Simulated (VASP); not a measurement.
Runs of VASP 6.6.1 on ZnGe3. The structure is that of space group Pm-3m (No. 221), or close to it. The cells are those of the table. 

```csv
cell,gap on the mesh (eV),pressure (GPa)
"a = 4.305 Å, 4 atoms",none,(a)
"a = 4.278 Å, 4 atoms",none,-2.4
"a = 4.165 Å, 4 atoms",none,2.8
"a = 4.222 Å, 4 atoms",none,-0.2
```

Alike in all rows: task single point; level PBE; potentials or basis VASP PAW PBE potentials, release 64 (Ge_d, Zn); no spin polarisation; k mesh 6 × 6 × 6; cutoff (eV) 520; smearing fermi-dirac 0.05 eV.

Fill in the values left out.

(a) -3.3.

Caveats: the cell stands under tension (at least some runs).

A k mesh can miss the band edges, and the runs leave out spin-orbit coupling on Ge.

A gap of «none» marks levels without a gap at the run's occupations.

Run times: 4 timed runs behind this (PBE single point; inputs of 4 atoms) took 18 to 37 s of wall time each, on one MPI rank of various AMD EPYC and Intel Xeon processors. The hosts were shared with other jobs, which can slow a run.
